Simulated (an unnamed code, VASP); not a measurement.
## Two plane-wave programs on Fe4Co

```
Fe Co
1.0
     2.53453    0.00000    0.00000
    -1.26727    2.19497    0.00000
     0.00000    0.00000   20.05434
Fe Co
8 2
Cartesian
  0.0000 1.4633 13.0353
  0.0000 1.4633 17.0462
  0.0000 1.4633 1.0027
  0.0000 1.4633 9.0245
  1.2673 0.7317 19.0516
  1.2673 0.7317 3.0082
  1.2673 0.7317 7.0190
  1.2673 0.7317 11.0299
  0.0000 1.4633 5.0136
  1.2673 0.7317 15.0408
```

Alike in both runs: task single point; functional PBE; k mesh 6 × 6 × 1; occupations gaussian, width 0.1 eV; collinear spin.

|  | VASP | unnamed code |
| --- | --- | --- |
| version | VASP 6.6.1 | unnamed code |
| potentials or method | VASP PAW PBE potentials, release 64 (Fe, Co) | scalar-relativistic, plane waves, PAW |
| plane-wave cutoff (eV) | 520 | 420 |
| valence electrons in the cell | 82 | 162 |

The unnamed code gave:

| Item | Value |
| --- | --- |
| gap on the k mesh at the Fermi level (eV) | none |
| pressure (GPa) | -8.7 |
| traceless stress, the component that is largest in VASP (GPa) | 4.90 |
| rms of the force components (eV/Å) | 0.121 |
| net moment per atom (μB) | 0.18 |
| size of the moment on the site where the two differ most (μB) | 1.83 |

Q: Which values does VASP return?

A: gap on the k mesh at the Fermi level (eV): none; pressure (GPa): -7.9; traceless stress, the component that is largest in VASP (GPa): 5.47; rms of the force components (eV/Å): 0.219; net moment per atom (μB): 0.65; size of the moment on the site where the two differ most (μB): 0.32.

The net moments are unlike, so the other rows may belong to different states. Site moments also hang on the region over which each program counts them. Atom by atom the forces differ by 0.277 eV/Å (rms over components). A gap of «none» marks a metal or a gap that the smearing closes. VASP's potentials hold 82 valence electrons a cell and the unnamed code's 162, so a difference there can come from the potentials and not from the codes. The unnamed code's warnings: seeded moment not kept.

The k mesh is coarse, so the values compare programs but aren't converged.

Cost of the runs:

- unnamed code: 249 s of wall time on 1 thread of an Intel Xeon 6975P-C (Granite Rapids), started by `dft run input.yaml --threads 1 --pin off --max-ram 2560MiB --backend cpu --events-out ev --progress --plain --runs-dir out`.

Each run was timed once on a shared host, so it is rough. A time includes anything else that the run computed. The unnamed code was a development build. These times show the scale of the cost.
